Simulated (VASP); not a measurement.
# I (Im-3m) in VASP: notebook, part 2 of 2

VASP 6.6.1. The steps go on from the part before.

### Step 3. Single point, PBE (38.01 Å³/atom)

This run uses another cell than the first one, of 38.01 Å³/atom.

The input, INCAR:

```
PREC     = Accurate       # precision mode
ENCUT    = 520            # plane-wave cutoff, eV
EDIFF    = 1E-6           # SCF threshold, eV
ISMEAR   = -1             # smearing method
SIGMA    = 0.03           # smearing width, eV
LREAL    = F              # projectors in reciprocal space
LASPH    = T              # aspherical terms in the spheres
NELM     = 100            # most SCF steps
ALGO     = Normal         # electronic algorithm
ISIF     = 2              # what is computed and relaxed
LWAVE    = F              # write WAVECAR
LCHARG   = F              # write CHGCAR
GGA      = PE             # functional
NBANDS   = 10             # bands
```

The input, KPOINTS:

```
Automatic mesh
0
Gamma
  14 14 14
```

The input, POSCAR:

```
I
1.0
   -2.1181540034      2.1181540034      2.1181540034
    2.1181540034     -2.1181540034      2.1181540034
    2.1181540034      2.1181540034     -2.1181540034
I
1
Direct
    0.0000000000      0.0000000000      0.0000000000
```

Potentials or basis: VASP PAW PBE potentials, release 64 (I).

Run with:

```bash
cat potpaw_PBE.64/I/POTCAR > POTCAR
mpirun -np 1 vasp_std > vasp.out
```

OUTCAR:

```text
PREC = Accurate
   ENCUT = 520
   EDIFF = 1E-6
   ISMEAR = -1
   LREAL = F
   LASPH = T
   NELM = 100
   ISIF = 2
   GGA = PE

 ion  position               nearest neighbor table
   1  0.000  0.000  0.000-

  LATTYP: Found a body centered cubic cell.
 ALAT       =     4.2363080068

  Lattice vectors:

 A1 = (  -2.1181540034,   2.1181540034,   2.1181540034)
 A2 = (   2.1181540034,  -2.1181540034,   2.1181540034)
 A3 = (   2.1181540034,   2.1181540034,  -2.1181540034)

[... 488 lines left out ...]
     10      19.3305      0.00000

 [... further k-points ...]

------------------------ aborting loop because EDIFF is reached ----------------------------------------

  FORCE on cell =-STRESS in cart. coord.  units (eV):
  Direction    XX          YY          ZZ          XY          YZ          ZX
  --------------------------------------------------------------------------------------
  -------------------------------------------------------------------------------------
  Total       -0.2819765     -0.2819765     -0.2819765      0.0000000      0.0000000      0.0000000
  in kB      -11.8847755    -11.8847755    -11.8847755      0.0000000      0.0000000      0.0000000
  external PRESSURE =     -11.8847755 kB  Pullay stress =       0.0000000 kB

 VOLUME and BASIS-vectors are now :
 -----------------------------------------------------------------------------
  energy-cutoff  :      520.00
  volume of cell :       38.01
      direct lattice vectors                 reciprocal lattice vectors
    -2.118154003  2.118154003  2.118154003     0.000000000  0.236054602  0.236054602
     2.118154003 -2.118154003  2.118154003     0.236054602  0.000000000  0.236054602
     2.118154003  2.118154003 -2.118154003     0.236054602  0.236054602  0.000000000

 POSITION                                       TOTAL-FORCE (eV/Angst)
 -----------------------------------------------------------------------------------
      0.00000      0.00000      0.00000         0.000000     -0.000000      0.000000
 -----------------------------------------------------------------------------------
    total drift:                                0.000000      0.000000      0.000000

  FREE ENERGIE OF THE ION-ELECTRON SYSTEM (eV)
  ---------------------------------------------------
  free  energy   TOTEN  =        -1.0488730835 eV

  energy  without entropy=       -1.0409644413  energy(sigma->0) =       -1.04491876
```

OSZICAR:

```text
N       E                     dE             d eps       ncg     rms          rms(c)
DAV:   1     0.194536687426E+02    0.19454E+02   -0.24066E+03  2080   0.490E+02
DAV:   2    -0.225677741840E+00   -0.19679E+02   -0.19296E+02  2736   0.819E+01
DAV:   3    -0.104071296094E+01   -0.81504E+00   -0.80018E+00  2554   0.165E+01
DAV:   4    -0.104822992808E+01   -0.75170E-02   -0.75129E-02  2606   0.197E+00
DAV:   5    -0.104833155857E+01   -0.10163E-03   -0.10163E-03  2540   0.212E-01    0.299E+00
DAV:   6    -0.104822697833E+01    0.10458E-03   -0.20401E-03  2438   0.219E-01    0.183E+00
DAV:   7    -0.104887404997E+01   -0.64707E-03   -0.37888E-03  2356   0.308E-01    0.119E-01
DAV:   8    -0.104887256000E+01    0.14900E-05   -0.19091E-04  2370   0.660E-02    0.161E-02
DAV:   9    -0.104887308352E+01   -0.52352E-06   -0.38752E-06  2542   0.136E-02
   1 F= -.10488731E+01 E0= -.10449188E+01  d E =-.790864E-02
```

stdout:

```text
POSCAR found type information on POSCAR I
 POSCAR found :  1 types and       1 ions
 scaLAPACK will be used
 LDA part: xc-table for (Slater+PW92), standard interpolation
 POSCAR, INCAR and KPOINTS ok, starting setup
 FFT: planning ... GRIDC
 FFT: planning ... GRID_SOFT
 FFT: planning ... GRID
 WAVECAR not read
 entering main loop
```

It took 12 s on 1 thread of Intel Xeon 8481C, shared host; peak memory 0.18 GiB.

What came out:

```yaml
Free_energy: -1.0489 eV
Pressure: -1.2 GPa
Band_gap_on_the_k_mesh: zero (an odd number of electrons rules out a gap without spin polarisation)
```

Caveat: spin-orbit coupling is left out, which moves the levels of the heavy elements; an odd number of electrons without spin polarisation forces a metal; a magnetic or distorted state may lie lower.

### Step 4. Single point, LDA (37.30 Å³/atom)

This run uses another cell than the first one, of 37.30 Å³/atom.

The input, INCAR:

```
SYSTEM = I
  ALGO = Normal
  EDIFF = 1E-6
  ENCUT = 500
  GGA_COMPAT = .FALSE.
  ISIF = 2
  ISMEAR = -1
  LASPH = .TRUE.
  LCHARG = .FALSE.
  LREAL = .FALSE.
  LWAVE = .FALSE.
  NBANDS = 10
  NELM = 120
  PREC = Accurate
  SIGMA = 0.03
```

The input, KPOINTS:

```
k-points
0
G
  14 14 14
  0 0 0
```

The input, POSCAR:

```
I
1.0
   -2.1047476038      2.1047476038      2.1047476038
    2.1047476038     -2.1047476038      2.1047476038
    2.1047476038      2.1047476038     -2.1047476038
I
1
Direct
    0.0000000000      0.0000000000      0.0000000000
```

Potentials or basis: VASP PAW LDA potentials, release 64 (I).

Run with:

```bash
cat potpaw_LDA.64/I/POTCAR > POTCAR
mpirun -np 1 vasp_std > vasp.out
```

Wall time 16 s (1 thread of Intel Xeon 8481C, shared host); peak memory 0.16 GiB.

It converged, with:

| Quantity | Value |
| --- | --- |
| Free energy | -1.6070 eV |
| Pressure | -4.0 GPa |
| Band gap on the k mesh | zero (an odd number of electrons rules out a gap without spin polarisation) |

Levels at points of the mesh, in eV from the Fermi level:
```
           k point  band 1  band 2  band 3  band 4  band 5  band 6  band 7  band 8
(0.00, 0.00, 0.00)  -13.22    0.73    0.73    0.73    6.47    9.74    9.74    9.74
(0.50, 0.00, 0.00)  -11.91   -4.22   -0.78    0.43    5.65    7.19   12.60   13.07
(0.50, 0.50, 0.50)  -11.08   -2.47   -2.47   -2.47    4.52    4.52   15.74   15.74
```

Caveat: the cell stands under tension; spin-orbit coupling is left out, which moves the levels of the heavy elements; an odd number of electrons without spin polarisation forces a metal; a magnetic or distorted state may lie lower.

### Step 5. Single point, PBE (33.73 Å³/atom)

This run uses another cell than the first one, of 33.73 Å³/atom.

The input, INCAR:

```
PREC     = Accurate       # precision mode
ENCUT    = 520            # plane-wave cutoff, eV
EDIFF    = 1E-6           # SCF threshold, eV
ISMEAR   = -1             # smearing method
SIGMA    = 0.03           # smearing width, eV
LREAL    = False          # projectors in reciprocal space
LASPH    = True           # aspherical terms in the spheres
NELM     = 80             # most SCF steps
ALGO     = Normal         # electronic algorithm
ISIF     = 2              # what is computed and relaxed
LWAVE    = False          # write WAVECAR
LCHARG   = True           # write CHGCAR
GGA      = PE             # functional
LELF     = True           # ELF
LVHAR    = True         
NBANDS   = 10             # bands
```

The input, KPOINTS:

```
Automatic mesh
0
Gamma
  14 14 14
```

The input, POSCAR:

```
I
1.0
   -2.0353628550      2.0353628550      2.0353628550
    2.0353628550     -2.0353628550      2.0353628550
    2.0353628550      2.0353628550     -2.0353628550
I
1
Direct
    0.0000000000      0.0000000000      0.0000000000
```

Potentials or basis: VASP PAW PBE potentials, release 64 (I).

Run with:

```bash
cat potpaw_PBE.64/I/POTCAR > POTCAR
mpirun -np 1 vasp_std > vasp.out
```

Run time: 14 s. Hardware: 1 thread of Intel Xeon 8481C, shared host; peak memory 0.18 GiB.

It converged, with:

| Item | Value |
| --- | --- |
| Free energy | -1.0469 eV |
| Pressure | 1.7 GPa |
| Band gap on the k mesh | zero (an odd number of electrons rules out a gap without spin polarisation) |

Levels at points of the mesh, in eV from the Fermi level:
| k point | band 2 | band 3 | band 4 | band 5 | band 6 | band 7 |
| --- | --- | --- | --- | --- | --- | --- |
| (0.00, 0.00, 0.00) | 0.89 | 0.89 | 0.89 | 7.23 | 9.73 | 9.73 |
| (0.50, 0.00, 0.00) | -4.90 | -0.91 | 0.51 | 5.60 | 6.98 | 12.82 |
| (0.50, 0.50, 0.50) | -2.89 | -2.89 | -2.89 | 4.15 | 4.15 | 16.53 |

Caveat: spin-orbit coupling is left out, which moves the levels of the heavy elements; an odd number of electrons without spin polarisation forces a metal; a magnetic or distorted state may lie lower.

### Step 6. The runs side by side

| level | potentials or basis | cell | cutoff (eV) | gap on the mesh (eV) | pressure (GPa) |
| --- | --- | --- | --- | --- | --- |
| r2SCAN | VASP PAW PBE potentials, release 64 (I) | a = 3.550 Å, angles 109.5°, 1 atom | 550 | none | 1.2 |
| PBE | VASP PAW PBE potentials, release 64 (I) | a = 3.669 Å, angles 109.5°, 1 atom | 520 | none | -1.2 |
| LDA | VASP PAW LDA potentials, release 64 (I) | a = 3.646 Å, angles 109.5°, 1 atom | 500 | none | -4.0 |
| PBE | VASP PAW PBE potentials, release 64 (I) | a = 3.525 Å, angles 109.5°, 1 atom | 520 | none | 1.7 |

Alike in all rows: task single point; no spin polarisation; k mesh 14 × 14 × 14; smearing fermi-dirac 0.03 eV.

Caveats: spin-orbit coupling is left out, which moves the levels of the heavy elements; an odd number of electrons without spin polarisation forces a metal; a magnetic or distorted state may lie lower; the PAW data sets were made with another functional, which shifts forces and pressure a little (at least some runs); the cell stands under tension (at least some runs).

Total energies depend on the potentials used, so only differences within one code and one set of settings carry meaning.
